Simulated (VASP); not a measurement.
# Cd (I4_1/amd) in VASP: single point with PBEsol

Aim: the single point of Cd with PBEsol.

All numbers are computed with VASP 6.6.1; they aren't measurements. Logs are shortened: lines on timing, memory, paths and dates and some standing lists are left out, and cuts for length are marked.

## Step 1: The cell of the first run

It takes space group I4_1/amd (No. 141, tetragonal). The conventional cell has a = 5.701 Å, b = 5.701 Å, c = 2.898 Å, α = 90.00°, β = 90.00°, γ = 90.00°. Cd (site symmetry -4m2) has 10 Cd at 2.90 to 3.58 Å within 3.8 Å.

## Step 2: Single point, PBEsol

INCAR

```
SYSTEM = Cd
ALGO = Fast
EDIFF = 1E-6
ENCUT = 520
GGA = PS
ISIF = 2
ISMEAR = 0
LASPH = .True.
LCHARG = .True.
LELF = .True.
LREAL = .False.
LVHAR = .True.
LWAVE = .False.
NBANDS = 19
NELM = 80
PREC = Accurate
SIGMA = 0.1
```

KPOINTS

```
k-points
0
Gamma
  22 22 22
  0 0 0
```

POSCAR

```
Cd
1.0
   -2.8503622749      2.8503622749      1.4488742591
    2.8503622749     -2.8503622749      1.4488742591
    2.8503622749      2.8503622749     -1.4488742591
Cd
2
Direct
    0.0000000000      0.0000000000      0.0000000000
    0.7500000000      0.2500000000      0.5000000000
```

Potentials or basis: VASP PAW PBE potentials, release 64 (Cd).

Started as:

```console
> cat potpaw_PBE.64/Cd/POTCAR > POTCAR
> mpirun -np 1 vasp_std > vasp.out
```

OUTCAR:

```text
SYSTEM = Cd
   EDIFF = 1E-6
   ENCUT = 520
   GGA = PS
   ISIF = 2
   ISMEAR = 0
   LASPH = .True.
   LREAL = .False.
   NELM = 80
   PREC = Accurate

 ion  position               nearest neighbor table
   1  0.000  0.000  0.000-   2 2.94   2 2.94   2 2.94   2 2.94   2 3.58   2 3.58   2 3.58   2 3.58

   2  0.750  0.250  0.500-   1 2.94   1 2.94   1 2.94   1 2.94   1 3.58   1 3.58   1 3.58   1 3.58

  LATTYP: Found a body centered tetragonal cell.
 ALAT       =     5.7007245498
 C/A-ratio  =     0.5083123194

  Lattice vectors:

 A1 = (  -2.8503622749,   2.8503622749,   1.4488742591)
 A2 = (   2.8503622749,  -2.8503622749,   1.4488742591)
 A3 = (   2.8503622749,   2.8503622749,  -1.4488742591)

Analysis of symmetry for initial positions (statically):
=====================================================================
 Subroutine PRICEL returns:
 Original cell was already a primitive cell.

 Routine SETGRP: Setting up the symmetry group for a
 body centered tetragonal supercell.

 Subroutine GETGRP returns: Found 16 space group operations
 (whereof  8 operations were pure point group operations)
 out of a pool of 16 trial point group operations.

The static configuration has the point symmetry D_2d.
 The point group associated with its full space group is D_4h.

Analysis of symmetry for dynamics (positions and initial velocities):
=====================================================================
 Subroutine PRICEL returns:
 Original cell was already a primitive cell.

 Routine SETGRP: Setting up the symmetry group for a
 body centered tetragonal supercell.

 Subroutine GETGRP returns: Found 16 space group operations
 (whereof  8 operations were pure point group operations)
 out of a pool of 16 trial point group operations.

The dynamic configuration has the point symmetry D_2d.
 The point group associated with its full space group is D_4h.

 Subroutine INISYM returns: Found 16 space group operations
 (whereof  8 operations are pure point group operations),
 and found     1 'primitive' translations

----------------------------------------------------------------------------------------

                                     Primitive cell

  volume of cell :      47.0859

  direct lattice vectors                    reciprocal lattice vectors
[... 83 lines left out ...]
   LSORBIT =      F    spin-orbit coupling
   LASPH  =      T    aspherical Exc in radial PAW
   ENCUT  =  520.0 eV  38.22 Ry    6.18 a.u.   7.96  7.96  7.96*2*pi/ulx,y,z
   NELM   =     80;   NELMIN=  2; NELMDL= -5     # of ELM steps
   EDIFF  = 0.1E-05   stopping-criterion for ELM
   LREAL  =      F    real-space projection
   EDIFFG = 0.1E-04   stopping-criterion for IOM
   NSW    =      0    number of steps for IOM
   IBRION =     -1    ionic relax: 0-MD 1-quasi-New 2-CG
   NFREE  =      0    steps in history (QN), initial steepest desc. (CG)
   ISIF   =      2    stress and relaxation
   ISYM   =      2    0-nonsym 1-usesym 2-fastsym
   POTIM  = 0.5000    time-step for ionic-motion
   TEBEG  =    0.0;   TEEND  =   0.0 temperature during run
   PSTRESS=    0.0 pullay stress
   NELECT =      24.0000    total number of electrons
   NUPDOWN=      -1.0000    fix difference up-down
   EMIN   =  10.00;   EMAX   =-10.00  energy-range for DOS
   EFERMI =   0.00;   METHOD = LEGACY
   ISMEAR =     0;   SIGMA  =   0.10  broadening in eV -4-tet -1-fermi 0-gaus
   EFERMI_NEDOS =   21; number of points for ismear=-14 and -15
   IALGO  =     68    algorithm
   IMIX   =      4    mixing-type and parameters
     AMIX     =   0.40;   BMIX     =  1.00
     AMIX_MAG =   1.60;   BMIX_MAG =  1.00
  volume/ion in A,a.u.               =      23.54       158.88
  Fermi-wavevector in a.u.,A,eV,Ry     =   1.307721  2.471234 23.267775  1.710133
  Thomas-Fermi vector in A             =   2.438436
   LORBIT       =      0    0 simple, 1 ext, 2 COOP (PROOUT), +10 PAW based schemes
   GGA     = PS    functional components
   LHFCALC =     F    Hartree Fock is set to
   AEXX    =    0.0000 exact exchange contribution
   IVDW    =     0    specifies the selected vdW correction
   LEPSILON=     F    determine dielectric tensor
   LRPA    =     F    only Hartree local field effects (RPA)
 non-spin polarized calculation
 RMM-DIIS sequential band-by-band and
 Gauss-broadening in eV      SIGMA  =   0.10
  energy-cutoff  :      520.00
  volume of cell :       47.09
 maximum number of plane-waves:      1296
   NGX = 15   NGY = 15   NGZ = 15

 number of electron      23.9999998 magnetization

 Free energy of the ion-electron system (eV)
  ---------------------------------------------------
  ext. energy  EPLUGINS =         0.00000000
  ---------------------------------------------------
  free energy    TOTEN  =        -2.10941986 eV

  energy without entropy =       -2.10583312  energy(sigma->0) =       -2.10762649

 E-fermi :   2.0634     XC(G=0): -10.7128

 val. band max:        2.0590656270   @ k =   0.4545   0.1364   0.0455
 cond. band min:       2.0676265824   @ k =  -0.2273  -0.3636   0.0455
 fundamental gap:      0.0085609554
 Fermi energy:         2.0634338523

 k-point     1 :       0.0000    0.0000    0.0000
  band No.  band energies     occupation
      1      -7.4995      2.00000
      2      -7.3898      2.00000
      3      -7.3827      2.00000
      4      -7.3772      2.00000
      5      -6.2971      2.00000
      6      -6.2971      2.00000
[... 505 lines left out ...]
      6      -6.6854      2.00000
[... 11 lines left out ...]
     18      12.5652      0.00000
     19      13.1454      0.00000

 [... further k-points ...]

------------------------ aborting loop because EDIFF is reached ----------------------------------------

  FORCE on cell =-STRESS in cart. coord.  units (eV):
  Direction    XX          YY          ZZ          XY          YZ          ZX
  --------------------------------------------------------------------------------------
  -------------------------------------------------------------------------------------
  Total        0.0920832      0.0920832      0.1070024      0.0000000     -0.0000000      0.0000000
  in kB        3.1332878      3.1332878      3.6409368      0.0000000     -0.0000000      0.0000000
  external PRESSURE =       3.3025041 kB  Pullay stress =       0.0000000 kB

 VOLUME and BASIS-vectors are now :
 -----------------------------------------------------------------------------
  energy-cutoff  :      520.00
  volume of cell :       47.09
      direct lattice vectors                 reciprocal lattice vectors
    -2.850362275  2.850362275  1.448874259     0.000000000  0.175416299  0.345095509
     2.850362275 -2.850362275  1.448874259     0.175416299  0.000000000  0.345095509
     2.850362275  2.850362275 -1.448874259     0.175416299  0.175416299  0.000000000

 POSITION                                       TOTAL-FORCE (eV/Angst)
 -----------------------------------------------------------------------------------
      0.00000      0.00000      0.00000        -0.000000      0.000000     -0.000000
      0.00000      2.85036      0.72444         0.000000     -0.000000      0.000000
 -----------------------------------------------------------------------------------
    total drift:                                0.000000     -0.000000      0.000000

  FREE ENERGIE OF THE ION-ELECTRON SYSTEM (eV)
  ---------------------------------------------------
  free  energy   TOTEN  =        -2.1094198648 eV

  energy  without entropy=       -2.1058331186  energy(sigma->0) =       -2.10762649
```

OSZICAR:

```text
N       E                     dE             d eps       ncg     rms          rms(c)
DAV:   1     0.175656985371E+03    0.17566E+03   -0.13152E+04 32196   0.125E+03
DAV:   2     0.184862904122E+01   -0.17381E+03   -0.16738E+03 32871   0.328E+02
DAV:   3    -0.225299732919E+01   -0.41016E+01   -0.40944E+01 36353   0.580E+01
DAV:   4    -0.226027623212E+01   -0.72789E-02   -0.72785E-02 34157   0.232E+00
DAV:   5    -0.226030107769E+01   -0.24846E-04   -0.24845E-04 34675   0.128E-01    0.373E+00
RMM:   6    -0.212170537787E+01    0.13860E+00   -0.31708E-01 31781   0.513E+00    0.303E+00
RMM:   7    -0.211124320308E+01    0.10462E-01   -0.21684E-02 32866   0.983E-01    0.169E+00
RMM:   8    -0.210937860621E+01    0.18646E-02   -0.32690E-03 34225   0.744E-01    0.948E-02
RMM:   9    -0.210940433775E+01   -0.25732E-04   -0.21359E-04 35055   0.138E-01    0.264E-02
RMM:  10    -0.210942323575E+01   -0.18898E-04   -0.72660E-05 34059   0.110E-01    0.266E-02
RMM:  11    -0.210941987901E+01    0.33567E-05   -0.13743E-05 35341   0.342E-02    0.273E-03
RMM:  12    -0.210941986482E+01    0.14190E-07   -0.33619E-07 21987   0.569E-03
   1 F= -.21094199E+01 E0= -.21076265E+01  d E =-.358675E-02
```

Run time: 7.4 min. Hardware: 1 thread of Intel Xeon Platinum 8488C (Sapphire Rapids), shared host; peak memory 0.66 GiB.

What came out:

| Property | Result |
| --- | --- |
| Free energy | -2.1094 eV |
| Pressure | 0.3 GPa |
| Band gap on the k mesh | zero (bands 12 and 13 overlap by 6.30 eV) |

Levels at points of the mesh, in eV from the Fermi level:
| k point | band 8 | band 9 | band 10 | band 11 | band 12 | band 13 | band 14 | band 15 | band 16 | band 17 |
| --- | --- | --- | --- | --- | --- | --- | --- | --- | --- | --- |
| (0.00, 0.00, 0.00) | -8.34 | -8.24 | -8.16 | -7.84 | 1.21 | 1.21 | 2.54 | 5.97 | 10.71 | 10.71 |
| (0.50, 0.00, 0.00) | -8.23 | -8.09 | -7.88 | -1.80 | -1.24 | 2.07 | 3.05 | 3.66 | 6.15 | 7.70 |
| (0.50, 0.50, 0.00) | -8.29 | -8.22 | -8.22 | -5.51 | -5.51 | 4.64 | 4.64 | 5.95 | 5.95 | 12.47 |
| (0.50, 0.50, 0.50) | -8.34 | -8.32 | -8.32 | -2.63 | -2.63 | -2.51 | -2.51 | 11.72 | 11.72 | 15.08 |

Caveat: the PAW data sets were made with another functional, which shifts forces and pressure a little.
